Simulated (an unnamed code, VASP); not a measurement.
**Two plane-wave programs on Ca2SiC6**

Contents of INCAR:

```
PREC = Accurate ; ENCUT = 600
EDIFF = 1E-6 ; ISMEAR = 0
SIGMA = 0.1 ; LREAL = F
LASPH = T ; NELM = 100
ALGO = Normal ; ISIF = 3
LWAVE = F ; LCHARG = F
GGA = PE ; IBRION = 2
NSW = 90 ; EDIFFG = -0.04
```

File KPOINTS:

```
Automatic mesh
0
Gamma
  6 6 4
```

POSCAR

```
Ca2SiC6
1.0
    5.6139385400      0.0000000000      0.0000000000
   -2.8069692700      4.8618133900      0.0000000000
    0.0000000000      0.0000000000      5.0804507800
Ca Si C
2 1 6
Direct
    0.3333333300      0.6666666700      0.5000000000
    0.6666666700      0.3333333300      0.5000000000
    0.0000000000      0.0000000000      0.0000000000
    0.5000000000      0.0000000000      0.1788977900
    0.0000000000      0.5000000000      0.1788977900
    0.5000000000      0.5000000000      0.1788977900
    0.0000000000      0.5000000000      0.8211022100
    0.5000000000      0.0000000000      0.8211022100
    0.5000000000      0.5000000000      0.8211022100
```

Input for the unnamed code:

```yaml
crystal:
  lattice:
    - [5.61393854, 0.0, 0.0]
    - [-2.80696927, 4.86181339, 0.0]
    - [0.0, 0.0, 5.08045078]
  atoms:
    - { symbol: Ca, position: [0.33333333, 0.66666667, 0.5] }
    - { symbol: Ca, position: [0.66666667, 0.33333333, 0.5] }
    - { symbol: Si, position: [0.0, 0.0, 0.0] }
    - { symbol: C, position: [0.5, 0.0, 0.17889779] }
    - { symbol: C, position: [0.0, 0.5, 0.17889779] }
    - { symbol: C, position: [0.5, 0.5, 0.17889779] }
    - { symbol: C, position: [0.0, 0.5, 0.82110221] }
    - { symbol: C, position: [0.5, 0.0, 0.82110221] }
    - { symbol: C, position: [0.5, 0.5, 0.82110221] }
basis:
  ecutwfc: 420
kpoints:
  mp_grid: { grid: [6, 6, 4] }
hamiltonian:
  xc: pbe
scf:
  occupations: { method: gaussian, width: 0.1 }
  lower_state_search: "off"
output:
  forces: true
  stress: true
  eigenvalues: true
relax:
  adjacent_minimum: "off"
  f_tol: 0.04
  max_steps: 70
  cell: { stress_tol: 0.4 }
```

Alike in both runs: task relaxation of cell and atoms; functional PBE; k mesh 6 × 6 × 4; occupations gaussian, width 0.1 eV; no spin polarisation.

|  | VASP | unnamed code |
| --- | --- | --- |
| version | VASP 6.6.1 | unnamed code |
| potentials or method | VASP PAW PBE potentials, release 64 (Ca_sv, Si, C) | scalar-relativistic, plane waves, PAW |
| plane-wave cutoff (eV) | 600 | 420 |
| valence electrons in the cell | 48 | 48 |

The unnamed code gave:

| Quantity | Value |
| --- | --- |
| gap on the k mesh at the Fermi level, each at its own relaxed structure (eV) | none |
| relaxed volume (Å³/atom) | 18.27 |
| relaxed length of the cell vector where the two differ most in proportion (Å) | 6.291 |

Which values does VASP return?

gap on the k mesh at the Fermi level, each at its own relaxed structure (eV): none; relaxed volume (Å³/atom): 18.49; relaxed length of the cell vector where the two differ most in proportion (Å): 6.326.

A gap of «none» marks a metal or a gap that the smearing closes.

Noted on VASP's run: the volume moved by over 15 %.

Run times:

- unnamed code: 83 s of wall time on 1 thread of an Arm Neoverse V1, started by `dft run input.yaml --threads 1 --pin off --max-ram 2560MiB --backend cpu --events-out ev --progress --plain --runs-dir out`.

Each run was timed once on a host shared with other jobs, which can slow it. The unnamed code's time covers its whole relaxation, of 12 steps. The unnamed code was a development build. These times show the scale of the cost.
